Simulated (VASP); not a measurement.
A run of VASP 6.6.1:

INCAR

```
ALGO = Normal
EDIFF = 1E-7
EDIFFG = -0.04
ENCUT = 600
GGA = PE
GGA_COMPAT = False
IBRION = 2
ISIF = 3
ISMEAR = 0
LASPH = True
LCHARG = False
LREAL = False
LWAVE = False
NELM = 120
NELMIN = 4
NSW = 90
PREC = Accurate
SIGMA = 0.1
```

File KPOINTS:

```
k-points
0
Gamma
  6 6 6
```

The input POSCAR:

```
ZrC
1.0
    2.8487695122      0.0000000000      0.0000000000
    0.0000000000      2.8487695122      0.0000000000
    0.0000000000      0.0000000000      3.0759529674
Zr C
1 1
Direct
    0.5000000000      0.5000000000      0.0000000000
    0.0000000000      0.0000000000      0.5000000000
```

Potentials or basis: VASP PAW PBE potentials, release 64 (Zr_sv, C).

Run with:

```console
$ cat potpaw_PBE.64/Zr_sv/POTCAR potpaw_PBE.64/C/POTCAR > POTCAR
$ mpirun -np 1 vasp_std > vasp.out
```

Hardware: 1 thread of Intel Xeon 8481C (shared host).

**Question.** How long does it take, and how much memory?

**Answer.** Wall time 12 s on 1 thread of Intel Xeon 8481C, on a shared host, peak memory 0.16 GiB. Counts: scf iterations 23, k points 40, ion steps 2.
